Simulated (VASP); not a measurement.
A run of VASP 6.6.1 is set up as follows.

The input INCAR:

```
  PREC = Accurate
  ENCUT = 520
  EDIFF = 1E-7
  ISMEAR = -1
  SIGMA = 0.02
  LREAL = F
  LASPH = T
  NELM = 80
  ALGO = Normal
  ISIF = 2
  LWAVE = F
  LCHARG = F
  GGA = PE
  NBANDS = 20
```

The input KPOINTS:

```
regular mesh
0
Gamma
  8 8 8
```

Contents of POSCAR:

```
CdF2
1.0
    0.0000000000      2.6941776783      2.6941776783
    2.7615321202      0.0000000000      2.6941776783
    2.7615321202      2.6941776783      0.0000000000
Cd F
1 2
Direct
    0.0000000000      0.0000000000      0.0000000000
    0.2500000000      0.2500000000      0.2500000000
    0.7500000000      0.7500000000      0.7500000000
```

Potentials or basis: VASP PAW PBE potentials, release 64 (Cd, F).

Run with:

```console
$ cat potpaw_PBE.64/Cd/POTCAR potpaw_PBE.64/F/POTCAR > POTCAR
$ mpirun -np 1 vasp_std > vasp.out
```

Question: Estimate the pressure.

Answer: 3.3 GPa.

Question: What does it give for the band gap on the k mesh?

Answer: 2.95 eV (least direct gap 3.46 eV).

Stress tensor (GPa, compression positive):
```
1.54 0.00 0.00
0.00 4.15 0.00
0.00 0.00 4.15
```

Caveat: the cell differs from its parent crystal (uniaxial x strain +2.5%); the cell stands under pressure. A k mesh can miss the band edges.

Run time: the PBE single point behind this (3 atoms in its input) took 20 s of wall time on one MPI rank of AMD EPYC 9R45 (Zen 5). The host was shared, so the time is rough.
